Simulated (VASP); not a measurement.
# Cd4Se (P-43m) in VASP: single point with PBE

Aim: the single point of Cd4Se with PBE.

Program: VASP 6.6.1. These are calculated values, not measurements. Logs are shortened: lines on timing, memory, paths and dates and some standing lists are left out, and cuts for length are marked.

## 1. The cell of the first run

Symmetry: P-43m, No. 215, cubic system. Conventional cell: a = 5.158 Å, b = 5.158 Å, c = 5.158 Å, α = 90.00°, β = 90.00°, γ = 90.00°. Within 3.5 Å of Cd (site symmetry 3m) lie 1 Se at 2.66 Å and 3 Cd at 2.95 Å. Se (site symmetry -43m) has 4 Cd at 2.66 Å within 3.5 Å.

The cell was generated, and may not be a known phase.

## 2. Single point, PBE

File INCAR:

```
PREC = Accurate
ENCUT = 500
EDIFF = 1E-6
ISMEAR = 0
SIGMA = 0.2
LREAL = F
LASPH = T
NELM = 120
ALGO = Normal
ISIF = 2
LWAVE = F
LCHARG = F
GGA = PE
NBANDS = 35
GGA_COMPAT = F
```

File KPOINTS:

```
regular mesh
0
Gamma
  3 3 3
```

File POSCAR:

```
Cd4Se
1.0
    5.1579182012      0.0000000000      0.0000000000
    0.0000000000      5.1579182012      0.0000000000
    0.0000000000      0.0000000000      5.1579182012
Cd Se
4 1
Direct
    0.2974674571      0.7025325429      0.7025325429
    0.7025325429      0.2974674571      0.7025325429
    0.7025325429      0.7025325429      0.2974674571
    0.2974674571      0.2974674571      0.2974674571
    0.0000000000      0.0000000000      0.0000000000
```

Potentials or basis: VASP PAW PBE potentials, release 64 (Cd, Se).

Command:

```console
$ cat potpaw_PBE.64/Cd/POTCAR potpaw_PBE.64/Se/POTCAR > POTCAR
$ mpirun -np 1 vasp_std > vasp.out
```

OUTCAR:

```text
PREC = Accurate
   ENCUT = 500
   EDIFF = 1E-6
   ISMEAR = 0
   LREAL = F
   LASPH = T
   NELM = 120
   ISIF = 2
   GGA = PE

 ion  position               nearest neighbor table
   1  0.297  0.703  0.703-   5 2.66   3 2.95   4 2.95   2 2.95   2 3.71   4 3.71   3 3.71   4 3.71
                             2 3.71   3 3.71
   2  0.703  0.297  0.703-   5 2.66   3 2.95   4 2.95   1 2.95   1 3.71   4 3.71   3 3.71   4 3.71
                             1 3.71   3 3.71
   3  0.703  0.703  0.297-   5 2.66   2 2.95   4 2.95   1 2.95   1 3.71   4 3.71   2 3.71   4 3.71
                             1 3.71   2 3.71
   4  0.297  0.297  0.297-   5 2.66   2 2.95   3 2.95   1 2.95   1 3.71   2 3.71   1 3.71   3 3.71
                             2 3.71   3 3.71
   5  0.000  0.000  0.000-   1 2.66   2 2.66   3 2.66   4 2.66

  LATTYP: Found a simple cubic cell.
 ALAT       =     5.1579182012

  Lattice vectors:

 A1 = (   5.1579182012,   0.0000000000,   0.0000000000)
 A2 = (   0.0000000000,   5.1579182012,   0.0000000000)
 A3 = (   0.0000000000,   0.0000000000,   5.1579182012)

Analysis of symmetry for initial positions (statically):
=====================================================================
 Subroutine PRICEL returns:
 Original cell was already a primitive cell.

 Routine SETGRP: Setting up the symmetry group for a
 simple cubic supercell.

 Subroutine GETGRP returns: Found 24 space group operations
 (whereof 24 operations were pure point group operations)
 out of a pool of 48 trial point group operations.

The static configuration has the point symmetry T_d .

Analysis of symmetry for dynamics (positions and initial velocities):
=====================================================================
 Subroutine PRICEL returns:
 Original cell was already a primitive cell.

 Routine SETGRP: Setting up the symmetry group for a
 simple cubic supercell.

 Subroutine GETGRP returns: Found 24 space group operations
 (whereof 24 operations were pure point group operations)
 out of a pool of 48 trial point group operations.

The dynamic configuration has the point symmetry T_d .

 Subroutine INISYM returns: Found 24 space group operations
 (whereof 24 operations are pure point group operations),
 and found     1 'primitive' translations

----------------------------------------------------------------------------------------

                                     Primitive cell

  volume of cell :     137.2219

  direct lattice vectors                    reciprocal lattice vectors
     5.157918201  0.000000000  0.000000000     0.193876669  0.000000000  0.000000000
     0.000000000  5.157918201  0.000000000     0.000000000  0.193876669  0.000000000
     0.000000000  0.000000000  5.157918201     0.000000000  0.000000000  0.193876669

  length of vectors
     5.157918201  5.157918201  5.157918201     0.193876669  0.193876669  0.193876669

  position of ions in fractional coordinates (direct lattice)
     0.297467457  0.702532543  0.702532543
     0.702532543  0.297467457  0.702532543
     0.702532543  0.702532543  0.297467457
     0.297467457  0.297467457  0.297467457
     0.000000000  0.000000000  0.000000000

  ion indices of the primitive-cell ions
   primitive index   ion index
                 1           1
                 2           2
                 3           3
                 4           4
                 5           5

----------------------------------------------------------------------------------------

 KPOINTS: regular mesh

Automatic generation of k-mesh.
 Grid dimensions read from file:
 generate k-points for:    3    3    3

 Generating k-lattice:

  Cartesian coordinates                     Fractional coordinates (reciprocal lattice)
     0.064625556  0.000000000  0.000000000     0.333333333  0.000000000  0.000000000
     0.000000000  0.064625556  0.000000000     0.000000000  0.333333333  0.000000000
     0.000000000  0.000000000  0.064625556     0.000000000  0.000000000  0.333333333

  Length of vectors
     0.064625556  0.064625556  0.064625556

  Shift w.r.t. Gamma in fractional coordinates (k-lattice)
     0.000000000  0.000000000  0.000000000

 Subroutine IBZKPT returns following result:
 ===========================================

 Found      4 irreducible k-points:

 Following reciprocal coordinates:
            Coordinates               Weight
  0.000000  0.000000  0.000000      1.000000
  0.333333  0.000000  0.000000      6.000000
  0.333333  0.333333  0.000000     12.000000
  0.333333  0.333333  0.333333      8.000000
   k-points           NKPTS =      4   k-points in BZ     NKDIM =      4   number of bands    NBANDS=     35
   number of dos      NEDOS =    301   number of ions     NIONS =      5
   total plane-waves  NPLWV =  64000
   dimension x,y,z NGX =    40 NGY =   40 NGZ =   40
   dimension x,y,z NGXF=    80 NGYF=   80 NGZF=   80
   ions per type =               4   1
   NGX,Y,Z   is equivalent  to a cutoff of  12.89, 12.89, 12.89 a.u.
   NGXF,Y,Z  is equivalent  to a cutoff of  25.78, 25.78, 25.78 a.u.
 SYSTEM =  unknown system
   PREC   = accura    normal or accurate (medium, high low for compatibility)
   ISTART =      0    job   : 0-new  1-cont  2-samecut
   ICHARG =      2    charge: 1-file 2-atom 10-const
   ISPIN  =      1    spin polarized calculation?
   LNONCOLLINEAR =      F non collinear calculations
   LSORBIT =      F    spin-orbit coupling
   LASPH  =      T    aspherical Exc in radial PAW
   ENCUT  =  500.0 eV  36.75 Ry    6.06 a.u.   9.40  9.40  9.40*2*pi/ulx,y,z
   NELM   =    120;   NELMIN=  2; NELMDL= -5     # of ELM steps
   EDIFF  = 0.1E-05   stopping-criterion for ELM
   LREAL  =      F    real-space projection
   EDIFFG = 0.1E-04   stopping-criterion for IOM
   NSW    =      0    number of steps for IOM
   IBRION =     -1    ionic relax: 0-MD 1-quasi-New 2-CG
   NFREE  =      0    steps in history (QN), initial steepest desc. (CG)
   ISIF   =      2    stress and relaxation
   ISYM   =      2    0-nonsym 1-usesym 2-fastsym
   POTIM  = 0.5000    time-step for ionic-motion
   TEBEG  =    0.0;   TEEND  =   0.0 temperature during run
   PSTRESS=    0.0 pullay stress
   NELECT =      54.0000    total number of electrons
   NUPDOWN=      -1.0000    fix difference up-down
   EMIN   =  10.00;   EMAX   =-10.00  energy-range for DOS
   EFERMI =   0.00;   METHOD = LEGACY
   ISMEAR =     0;   SIGMA  =   0.20  broadening in eV -4-tet -1-fermi 0-gaus
   EFERMI_NEDOS =   21; number of points for ismear=-14 and -15
   IALGO  =     38    algorithm
   IMIX   =      4    mixing-type and parameters
     AMIX     =   0.40;   BMIX     =  1.00
     AMIX_MAG =   1.60;   BMIX_MAG =  1.00
  volume/ion in A,a.u.               =      27.44       185.20
  Fermi-wavevector in a.u.,A,eV,Ry     =   1.199679  2.267064 19.581901  1.439229
  Thomas-Fermi vector in A             =   2.335535
   LORBIT       =      0    0 simple, 1 ext, 2 COOP (PROOUT), +10 PAW based schemes
   GGA     = PE    functional components
   LHFCALC =     F    Hartree Fock is set to
   AEXX    =    0.0000 exact exchange contribution
   IVDW    =     0    specifies the selected vdW correction
   LEPSILON=     F    determine dielectric tensor
   LRPA    =     F    only Hartree local field effects (RPA)
 non-spin polarized calculation
 Gauss-broadening in eV      SIGMA  =   0.20
  energy-cutoff  :      500.00
  volume of cell :      137.22
 maximum number of plane-waves:      3499
 NGX is ok and might be reduce to    40

 number of electron      53.9999995 magnetization

 Free energy of the ion-electron system (eV)
  ---------------------------------------------------
  ext. energy  EPLUGINS =         0.00000000
  ---------------------------------------------------
  free energy    TOTEN  =        -6.54102336 eV

  energy without entropy =       -6.50740169  energy(sigma->0) =       -6.52421252

 E-fermi :   1.8694     XC(G=0):  -9.5290

 val. band max:        1.7259707996   @ k =   0.3333   0.3333   0.0000
 cond. band min:       2.3676894802   @ k =   0.3333   0.0000   0.0000
 fundamental gap:      0.6417186806
 Fermi energy:         1.8693814537

 k-point     1 :       0.0000    0.0000    0.0000
  band No.  band energies     occupation
      1     -11.6776      2.00000
      2      -7.4419      2.00000
      3      -7.4419      2.00000
      4      -7.4419      2.00000
      5      -7.3700      2.00000
      6      -7.3566      2.00000
[... 27 lines left out ...]
     34       7.2483      0.00000
     35       7.5307      0.00000

 k-point     2 :       0.3333    0.0000    0.0000
  band No.  band energies     occupation
      1     -11.6245      2.00000
      2      -7.6773      2.00000
      3      -7.3471      2.00000
      4      -7.3471      2.00000
      5      -7.3291      2.00000
      6      -7.3007      2.00000
[... 27 lines left out ...]
     34       6.6215      0.00000
     35       7.4271      0.00000

 k-point     3 :       0.3333    0.3333    0.0000
  band No.  band energies     occupation
      1     -11.5950      2.00000
      2      -7.7246      2.00000
      3      -7.3255      2.00000
      4      -7.3170      2.00000
      5      -7.2878      2.00000
      6      -7.2546      2.00000
[... 27 lines left out ...]
     34       6.5231      0.00000
     35       7.3032      0.00000

 k-point     4 :       0.3333    0.3333    0.3333
  band No.  band energies     occupation
      1     -11.5870      2.00000
      2      -7.5946      2.00000
      3      -7.3431      2.00000
      4      -7.3431      2.00000
      5      -7.2873      2.00000
      6      -7.2174      2.00000
[... 27 lines left out ...]
     34       7.3835      0.00000
     35       9.3003      0.00000

------------------------ aborting loop because EDIFF is reached ----------------------------------------

  FORCE on cell =-STRESS in cart. coord.  units (eV):
  Direction    XX          YY          ZZ          XY          YZ          ZX
  --------------------------------------------------------------------------------------
  -------------------------------------------------------------------------------------
  Total        0.2388367      0.2388367      0.2388367     -0.0000000      0.0000000      0.0000000
  in kB        2.7886138      2.7886138      2.7886138     -0.0000000      0.0000000      0.0000000
  external PRESSURE =       2.7886138 kB  Pullay stress =       0.0000000 kB

 VOLUME and BASIS-vectors are now :
 -----------------------------------------------------------------------------
  energy-cutoff  :      500.00
  volume of cell :      137.22
      direct lattice vectors                 reciprocal lattice vectors
     5.157918201  0.000000000  0.000000000     0.193876669  0.000000000  0.000000000
     0.000000000  5.157918201  0.000000000     0.000000000  0.193876669  0.000000000
     0.000000000  0.000000000  5.157918201     0.000000000  0.000000000  0.193876669

 POSITION                                       TOTAL-FORCE (eV/Angst)
 -----------------------------------------------------------------------------------
      1.53431      3.62361      3.62361        -0.008080      0.008080      0.008080
      3.62361      1.53431      3.62361         0.008080     -0.008080      0.008080
      3.62361      3.62361      1.53431         0.008080      0.008080     -0.008080
      1.53431      1.53431      1.53431        -0.008080     -0.008080     -0.008080
      0.00000      0.00000      0.00000         0.000000      0.000000      0.000000
 -----------------------------------------------------------------------------------
    total drift:                               -0.000000     -0.000000     -0.000000

  FREE ENERGIE OF THE ION-ELECTRON SYSTEM (eV)
  ---------------------------------------------------
  free  energy   TOTEN  =        -6.5410233561 eV

  energy  without entropy=       -6.5074016922  energy(sigma->0) =       -6.52421252
```

It took 22 s on 1 thread of Intel Xeon 8481C, shared host; peak memory 0.23 GiB.

What came out:

| Quantity | Value |
| --- | --- |
| Free energy | -6.5410 eV |
| Pressure | 0.3 GPa |
| Largest force | 0.014 eV/Å |
| Band gap on the k mesh | zero (bands 27 and 28 overlap by 0.83 eV) |

Forces on the atoms (eV/Å):
```
Cd  -0.008  0.008  0.008
Cd   0.008 -0.008  0.008
Cd   0.008  0.008 -0.008
Cd  -0.008 -0.008 -0.008
Se   0.000  0.000  0.000
```

Caveat: the k points lie up to 0.41 Å⁻¹ apart, too coarse for converged energies and pressures of a metal.

The gap in the log of VASP goes by the Fermi energy; the results here count the filled bands.